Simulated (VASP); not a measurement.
# Nd2AlSe3 (P4/mmm) in VASP: notebook

Nd2AlSe3 is run at these levels: PBE; tasks: single point.

Program: VASP 6.6.1. These are calculated values, not measurements. Logs are shortened: lines on timing, memory, paths and dates and some standing lists are left out, and cuts for length are marked.

## Step 1: The cell of the first run

It takes space group P4/mmm (No. 123, tetragonal). The conventional cell has a = 5.038 Å, b = 5.038 Å, c = 6.655 Å, α = 90.00°, β = 90.00°, γ = 90.00°. Within 4.0 Å of Nd (site symmetry 4mm) lie 8 Se at 3.01 to 3.94 Å and 2 Nd at 3.29 to 3.36 Å and 4 Al at 3.92 Å. Al (site symmetry 4/mmm) has 6 Se at 2.52 to 3.33 Å within 3.4 Å. Within 3.3 Å of Se (site symmetry mmm) lie 2 Al at 2.52 Å and 4 Nd at 3.01 Å. Se (site symmetry 4/mmm) has 2 Al at 3.33 Å and 8 Nd at 3.94 Å and 8 Se at 4.17 Å within 4.4 Å.

The cell was generated, and may not be a known phase.

## Step 2: Single point, PBE

File INCAR:

```
ALGO = All ; EDIFF = 1E-6
ENCUT = 690 ; GGA = PE
GGA_COMPAT = False ; ISEARCH = 1
ISIF = 2 ; ISMEAR = 0
KPAR = 4 ; LASPH = True
LCHARG = True ; LMAXMIX = 6
LREAL = False ; LVHAR = True
LWAVE = False ; NBANDS = 34
NELM = 300 ; PREC = Accurate
SIGMA = 0.1
```

File KPOINTS:

```
k-points
0
Gamma
  4 4 4
```

File POSCAR:

```
Nd2AlSe3
1.0
    5.0377404629      0.0000000000      0.0000000000
    0.0000000000      5.0377404629      0.0000000000
    0.0000000000      0.0000000000      6.6548848137
Nd Al Se
2 1 3
Direct
    0.0000000000      0.0000000000      0.7473954974
    0.0000000000      0.0000000000      0.2526045026
    0.5000000000      0.5000000000      0.5000000000
    0.0000000000      0.5000000000      0.5000000000
    0.5000000000      0.0000000000      0.5000000000
    0.5000000000      0.5000000000      0.0000000000
```

Potentials or basis: VASP PAW PBE potentials, release 64 (Nd, Al, Se).

Run with:

```console
> cat potpaw_PBE.64/Nd/POTCAR potpaw_PBE.64/Al/POTCAR potpaw_PBE.64/Se/POTCAR > POTCAR
> mpirun -np 4 vasp_std > vasp.out
```

OUTCAR:

```text
EDIFF = 1E-6
   ENCUT = 690
   GGA = PE
   ISIF = 2
   ISMEAR = 0
   LASPH = True
   LREAL = False
   NELM = 300
   PREC = Accurate

 ion  position               nearest neighbor table
   1  0.000  0.000  0.747-   4 3.01   5 3.01   4 3.01   5 3.01   2 3.29   2 3.36
   2  0.000  0.000  0.253-   4 3.01   5 3.01   4 3.01   5 3.01   1 3.29   1 3.36
   3  0.500  0.500  0.500-   4 2.52   5 2.52   5 2.52   4 2.52
   4  0.000  0.500  0.500-   3 2.52   3 2.52   1 3.01   1 3.01   2 3.01   2 3.01
   5  0.500  0.000  0.500-   3 2.52   3 2.52   1 3.01   2 3.01   1 3.01   2 3.01
   6  0.500  0.500  0.000-

  LATTYP: Found a simple tetragonal cell.
 ALAT       =     5.0377404629
 C/A-ratio  =     1.3210058880

  Lattice vectors:

 A1 = (   5.0377404629,   0.0000000000,   0.0000000000)
 A2 = (   0.0000000000,   5.0377404629,   0.0000000000)
 A3 = (   0.0000000000,   0.0000000000,   6.6548848137)

Analysis of symmetry for initial positions (statically):
=====================================================================
 Subroutine PRICEL returns:
 Original cell was already a primitive cell.

 Routine SETGRP: Setting up the symmetry group for a
 simple tetragonal supercell.

 Subroutine GETGRP returns: Found 16 space group operations
 (whereof 16 operations were pure point group operations)
 out of a pool of 16 trial point group operations.

The static configuration has the point symmetry D_4h.

Analysis of symmetry for dynamics (positions and initial velocities):
=====================================================================
 Subroutine PRICEL returns:
 Original cell was already a primitive cell.

 Routine SETGRP: Setting up the symmetry group for a
 simple tetragonal supercell.

 Subroutine GETGRP returns: Found 16 space group operations
 (whereof 16 operations were pure point group operations)
 out of a pool of 16 trial point group operations.

The dynamic configuration has the point symmetry D_4h.

 Subroutine INISYM returns: Found 16 space group operations
 (whereof 16 operations are pure point group operations),
 and found     1 'primitive' translations

----------------------------------------------------------------------------------------

                                     Primitive cell

  volume of cell :     168.8932

  direct lattice vectors                    reciprocal lattice vectors
     5.037740463  0.000000000  0.000000000     0.198501691  0.000000000  0.000000000
     0.000000000  5.037740463  0.000000000     0.000000000  0.198501691  0.000000000
     0.000000000  0.000000000  6.654884814     0.000000000  0.000000000  0.150265561

  length of vectors
     5.037740463  5.037740463  6.654884814     0.198501691  0.198501691  0.150265561

  position of ions in fractional coordinates (direct lattice)
     0.000000000  0.000000000  0.747395497
     0.000000000  0.000000000  0.252604503
     0.500000000  0.500000000  0.500000000
     0.000000000  0.500000000  0.500000000
     0.500000000  0.000000000  0.500000000
     0.500000000  0.500000000  0.000000000

  ion indices of the primitive-cell ions
   primitive index   ion index
                 1           1
                 2           2
                 3           3
                 4           4
                 5           5
                 6           6

----------------------------------------------------------------------------------------

 KPOINTS: k-points

Automatic generation of k-mesh.
 Grid dimensions read from file:
 generate k-points for:    4    4    4

 Generating k-lattice:

  Cartesian coordinates                     Fractional coordinates (reciprocal lattice)
     0.049625423  0.000000000  0.000000000     0.250000000  0.000000000  0.000000000
     0.000000000  0.049625423  0.000000000     0.000000000  0.250000000  0.000000000
     0.000000000  0.000000000  0.037566390     0.000000000  0.000000000  0.250000000

  Length of vectors
     0.049625423  0.049625423  0.037566390

  Shift w.r.t. Gamma in fractional coordinates (k-lattice)
     0.000000000  0.000000000  0.000000000

 Subroutine IBZKPT returns following result:
 ===========================================

 Found     18 irreducible k-points:

 Following reciprocal coordinates:
            Coordinates               Weight
  0.000000  0.000000  0.000000      1.000000
  0.250000  0.000000  0.000000      4.000000
  0.500000  0.000000  0.000000      2.000000
  0.250000  0.250000  0.000000      4.000000
  0.500000  0.250000  0.000000      4.000000
  0.500000  0.500000  0.000000      1.000000
[... 10 lines left out ...]
  0.500000  0.250000  0.500000      4.000000
  0.500000  0.500000  0.500000      1.000000
   k-points           NKPTS =     18   k-points in BZ     NKDIM =     18   number of bands    NBANDS=     34
   number of dos      NEDOS =    301   number of ions     NIONS =      6
   total plane-waves  NPLWV = 138240
   dimension x,y,z NGX =    48 NGY =   48 NGZ =   60
   dimension x,y,z NGXF=    96 NGYF=   96 NGZF=  120
   ions per type =               2   1   3
   NGX,Y,Z   is equivalent  to a cutoff of  15.84, 15.84, 14.99 a.u.
   NGXF,Y,Z  is equivalent  to a cutoff of  31.68, 31.68, 29.98 a.u.
 SYSTEM =  unknown system
   PREC   = accura    normal or accurate (medium, high low for compatibility)
   ISTART =      0    job   : 0-new  1-cont  2-samecut
   ICHARG =      2    charge: 1-file 2-atom 10-const
   ISPIN  =      1    spin polarized calculation?
   LNONCOLLINEAR =      F non collinear calculations
   LSORBIT =      F    spin-orbit coupling
   LASPH  =      T    aspherical Exc in radial PAW
   ENCUT  =  690.0 eV  50.71 Ry    7.12 a.u.  10.79 10.79 14.25*2*pi/ulx,y,z
   NELM   =    300;   NELMIN=  2; NELMDL= -5     # of ELM steps
   EDIFF  = 0.1E-05   stopping-criterion for ELM
   LREAL  =      F    real-space projection
[... 7 lines left out ...]
   TEBEG  =    0.0;   TEEND  =   0.0 temperature during run
   PSTRESS=    0.0 pullay stress
   NELECT =      49.0000    total number of electrons
   NUPDOWN=      -1.0000    fix difference up-down
   EMIN   =  10.00;   EMAX   =-10.00  energy-range for DOS
   EFERMI =   0.00;   METHOD = LEGACY
   ISMEAR =     0;   SIGMA  =   0.10  broadening in eV -4-tet -1-fermi 0-gaus
   EFERMI_NEDOS =   21; number of points for ismear=-14 and -15
   IALGO  =     58    algorithm
   IMIX   =      4    mixing-type and parameters
     AMIX     =   0.40;   BMIX     =  1.00
     AMIX_MAG =   1.60;   BMIX_MAG =  1.00
  volume/ion in A,a.u.               =      28.15       189.96
  Fermi-wavevector in a.u.,A,eV,Ry     =   1.083768  2.048024 15.980752  1.174552
  Thomas-Fermi vector in A             =   2.219842
   LORBIT       =      0    0 simple, 1 ext, 2 COOP (PROOUT), +10 PAW based schemes
   GGA     = PE    functional components
   LHFCALC =     F    Hartree Fock is set to
   AEXX    =    0.0000 exact exchange contribution
   IVDW    =     0    specifies the selected vdW correction
   LEPSILON=     F    determine dielectric tensor
   LRPA    =     F    only Hartree local field effects (RPA)
 non-spin polarized calculation
 Gauss-broadening in eV      SIGMA  =   0.10
  energy-cutoff  :      690.00
  volume of cell :      168.89
 maximum number of plane-waves:      6974
 NGX is ok and might be reduce to    48

 number of electron      48.9999999 magnetization

 Free energy of the ion-electron system (eV)
  ---------------------------------------------------
  ext. energy  EPLUGINS =         0.00000000
  ---------------------------------------------------
  free energy    TOTEN  =       -28.81051525 eV

  energy without entropy =      -28.46987605  energy(sigma->0) =      -28.64019565

 E-fermi :   4.7045     XC(G=0):  -9.2835

 val. band max:        4.7026161326   @ k =   0.2500   0.0000   0.2500
 cond. band min:       4.7066358116   @ k =   0.5000   0.0000   0.5000
 fundamental gap:      0.0040196790
 Fermi energy:         4.7044777438

 k-point     1 :       0.0000    0.0000    0.0000
  band No.  band energies     occupation
      1     -32.7950      2.00000
      2     -32.6589      2.00000
      3     -14.8765      2.00000
      4     -14.2677      2.00000
      5     -14.2677      2.00000
      6     -14.0581      2.00000
[... 26 lines left out ...]
     33       4.9888      0.00006
     34       5.0678      0.00000

 k-point     2 :       0.2500    0.0000    0.0000
  band No.  band energies     occupation
      1     -32.7945      2.00000
      2     -32.6586      2.00000
      3     -14.8559      2.00000
      4     -14.3411      2.00000
      5     -14.2651      2.00000
      6     -14.0794      2.00000
[... 26 lines left out ...]
     33       4.9651      0.00021
     34       5.0710      0.00000

 k-point     3 :       0.5000    0.0000    0.0000
  band No.  band energies     occupation
      1     -32.7940      2.00000
      2     -32.6582      2.00000
      3     -14.8310      2.00000
      4     -14.4165      2.00000
      5     -14.2626      2.00000
      6     -14.1004      2.00000
[... 26 lines left out ...]
     33       5.0078      0.00002
     34       5.0694      0.00000
[... 482 lines left out ...]
 k-point    17 :       0.5000    0.2500    0.5000
  band No.  band energies     occupation
      1     -32.7335      2.00000
      2     -32.7191      2.00000
      3     -14.3405      2.00000
      4     -14.3031      2.00000
      5     -14.2235      2.00000
      6     -14.1761      2.00000
[... 26 lines left out ...]
     33       4.9178      0.00240
     34       5.0879      0.00000

 k-point    18 :       0.5000    0.5000    0.5000
  band No.  band energies     occupation
      1     -32.7330      2.00000
      2     -32.7187      2.00000
      3     -14.3355      2.00000
      4     -14.3355      2.00000
      5     -14.2361      2.00000
      6     -14.1734      2.00000
[... 26 lines left out ...]
     33       4.9258      0.00164
     34       4.9258      0.00164

------------------------ aborting loop because EDIFF is reached ----------------------------------------

  FORCE on cell =-STRESS in cart. coord.  units (eV):
  Direction    XX          YY          ZZ          XY          YZ          ZX
  --------------------------------------------------------------------------------------
  -------------------------------------------------------------------------------------
  Total       -1.8343734     -1.8343734     -1.2595599      0.0000000      0.0000000      0.0000000
  in kB      -17.4014806    -17.4014806    -11.9486068      0.0000000      0.0000000      0.0000000
  external PRESSURE =     -15.5838560 kB  Pullay stress =       0.0000000 kB

 VOLUME and BASIS-vectors are now :
 -----------------------------------------------------------------------------
  energy-cutoff  :      690.00
  volume of cell :      168.89
      direct lattice vectors                 reciprocal lattice vectors
     5.037740463  0.000000000  0.000000000     0.198501691  0.000000000  0.000000000
     0.000000000  5.037740463  0.000000000     0.000000000  0.198501691  0.000000000
     0.000000000  0.000000000  6.654884814     0.000000000  0.000000000  0.150265561

 POSITION                                       TOTAL-FORCE (eV/Angst)
 -----------------------------------------------------------------------------------
      0.00000      0.00000      4.97383         0.000000     -0.000000      0.058156
      0.00000      0.00000      1.68105         0.000000     -0.000000     -0.058156
      2.51887      2.51887      3.32744         0.000000      0.000000      0.000000
      0.00000      2.51887      3.32744         0.000000      0.000000      0.000000
      2.51887      0.00000      3.32744         0.000000      0.000000      0.000000
      2.51887      2.51887      0.00000         0.000000      0.000000      0.000000
 -----------------------------------------------------------------------------------
    total drift:                                0.000000      0.000000     -0.000000

  FREE ENERGIE OF THE ION-ELECTRON SYSTEM (eV)
  ---------------------------------------------------
  free  energy   TOTEN  =       -28.8105152479 eV

  energy  without entropy=      -28.4699079123  energy(sigma->0) =      -28.64021158
```

It took 9.7 min on 4 MPI ranks of Intel Xeon Platinum 8375C at 2.90GHz (Ice Lake), shared host; peak memory 0.6 GiB.

Results:

```yaml
Free_energy: -28.8105 eV
Pressure: -1.6 GPa
Largest_force: 0.058 eV/Å
Band_gap_on_the_k_mesh: zero (an odd number of electrons rules out a gap without spin polarisation)
```

Forces in eV/Å, atoms in the order of the input:
```
Nd   0.000  0.000  0.058
Nd   0.000  0.000 -0.058
Al   0.000  0.000  0.000
Se   0.000  0.000  0.000
Se   0.000  0.000  0.000
Se   0.000  0.000  0.000
```

Stress tensor (GPa, compression positive):
```
-1.74  0.00  0.00
 0.00 -1.74  0.00
 0.00  0.00 -1.19
```

Caveat: spin-orbit coupling is left out, which moves the levels of the heavy elements; an odd number of electrons without spin polarisation forces a metal; a magnetic or distorted state may lie lower; the run has no spin polarisation; semilocal functionals describe open f shells poorly, which spoils levels, moments and volumes. Spin polarisation is off, so any magnetic state and its effect on volume and gap are missing.

## Step 3: Single point, PBE

This run uses another cell than the first one, of 25.47 Å³/atom.

File INCAR:

```
SYSTEM = Nd2AlSe3
ALGO = All
EDIFF = 1E-6
ENCUT = 690
GGA = PE
GGA_COMPAT = .FALSE.
ISEARCH = 1
ISIF = 2
ISMEAR = 0
KPAR = 4
LASPH = .TRUE.
LCHARG = .TRUE.
LMAXMIX = 6
LREAL = .FALSE.
LVHAR = .TRUE.
LWAVE = .FALSE.
NBANDS = 34
NELM = 300
PREC = Accurate
SIGMA = 0.1
```

File KPOINTS:

```
k-points
0
G
  4 4 4
  0 0 0
```

File POSCAR:

```
Nd2AlSe3
1.0
    4.9085394400      0.0000000000      0.0000000000
    0.0000000000      4.9085394400      0.0000000000
    0.0000000000      0.0000000000      6.3422675700
Nd Al Se
2 1 3
Direct
    0.0000000000      0.0000000000      0.7410854200
    0.0000000000      0.0000000000      0.2589145800
    0.5000000000      0.5000000000      0.5000000000
    0.0000000000      0.5000000000      0.5000000000
    0.5000000000      0.0000000000      0.5000000000
    0.5000000000      0.5000000000      0.0000000000
```

Potentials or basis: VASP PAW PBE potentials, release 64 (Nd, Al, Se).

Run with:

```console
> cat potpaw_PBE.64/Nd/POTCAR potpaw_PBE.64/Al/POTCAR potpaw_PBE.64/Se/POTCAR > POTCAR
> mpirun -np 4 vasp_std > vasp.out
```

It took 7.5 min on 4 MPI ranks of Intel Xeon Platinum 8488C (Sapphire Rapids), shared host; peak memory 0.5 GiB.

It converged, with:

```yaml
Free_energy: -28.7558 eV
Pressure: 2.6 GPa
Largest_force: 1.009 eV/Å
Band_gap_on_the_k_mesh: zero (an odd number of electrons rules out a gap without spin polarisation)
```

Forces in eV/Å, atoms in the order of the input:
```
Nd   0.000  0.000  1.009
Nd   0.000  0.000 -1.009
Al   0.000  0.000  0.000
Se   0.000  0.000  0.000
Se   0.000  0.000  0.000
Se   0.000  0.000  0.000
```

Stress tensor (GPa, compression positive):
```
3.48 0.00 0.00
0.00 3.48 0.00
0.00 0.00 0.97
```

Levels at points of the mesh, in eV from the Fermi level:
```tsv
k point	band 21	band 22	band 23	band 24	band 25	band 26	band 27	band 28
(0.00, 0.00, 0.00)	-1.65	-0.77	-0.35	-0.06	-0.06	-0.02	0.02	0.02
(0.50, 0.00, 0.00)	-0.59	-0.46	-0.09	-0.03	0.03	0.07	0.12	0.16
(0.50, 0.50, 0.00)	-0.27	-0.21	-0.21	-0.05	-0.05	0.01	0.11	0.11
(0.00, 0.00, 0.50)	-0.78	-0.35	-0.01	-0.01	0.07	0.07	0.08	0.08
(0.50, 0.00, 0.50)	-0.13	-0.10	-0.05	0.02	0.05	0.08	0.09	0.11
(0.50, 0.50, 0.50)	-0.73	-0.25	-0.25	-0.02	-0.02	0.06	0.06	0.10
```

Caveat: spin-orbit coupling is left out, which moves the levels of the heavy elements; an odd number of electrons without spin polarisation forces a metal; a magnetic or distorted state may lie lower; the run has no spin polarisation; semilocal functionals describe open f shells poorly, which spoils levels, moments and volumes.
